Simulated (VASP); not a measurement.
Input of a VASP 6.6.1 run:

The input POSCAR:

```
GaN
1.0
    2.6955546006      0.0000000000      0.0000000000
    0.0000000000      2.6955546006      0.0000000000
    0.0000000000      0.0000000000      2.6955546006
Ga N
1 1
Direct
    0.0000000000      0.0000000000      0.0000000000
    0.5000000000      0.5000000000      0.5000000000
```

File INCAR.step1:

```
PREC = Accurate
ENCUT = 520
EDIFF = 1E-5
ISMEAR = -1
SIGMA = 0.02
LREAL = False
LASPH = True
NELM = 120
ALGO = Normal
ISIF = 2
LWAVE = True
GGA = PE
NBANDS = 16
GGA_COMPAT = False
```

The input INCAR.step2:

```
PREC = Accurate
ENCUT = 520
EDIFF = 1E-6
ISMEAR = -1
SIGMA = 0.02
LREAL = False
LASPH = True
NELM = 120
ALGO = Normal
ISIF = 2
LWAVE = False
LCHARG = True
GGA = PE
LHFCALC = True
AEXX = 0.05
HFSCREEN = 0.3
PRECFOCK = Normal
LELF = True
LVHAR = True
ISTART = 1
NBANDS = 16
GGA_COMPAT = False
```

File KPOINTS:

```
Automatic mesh
0
Gamma
  4 4 4
```

Potentials or basis: VASP PAW PBE potentials, release 64 (Ga_d, N).

The run is started by

```console
$ cat potpaw_PBE.64/Ga_d/POTCAR potpaw_PBE.64/N/POTCAR > POTCAR
$ cp INCAR.step1 INCAR
$ mpirun -np 1 vasp_std > vasp.out
$ cp INCAR.step2 INCAR
$ mpirun -np 1 vasp_std > vasp.out
```

Problem. Estimate the pressure.

Solution. 6.7 GPa.

Problem. What does it give for the band gap on the k mesh?

Solution. Zero (bands 9 and 10 overlap by 1.71 eV).

Caveat: the k points lie up to 0.58 Å⁻¹ apart, too coarse for converged energies and pressures of a metal; the structure was generated, so it needn't be the stable form of GaN; the PAW data sets were made with another functional, which shifts forces and pressure a little.

Timing: the VASP run behind this (2 atoms in its input) took 4.2 min on one MPI rank of Intel Xeon 8259CL. The host was shared with other jobs, which can slow a run.
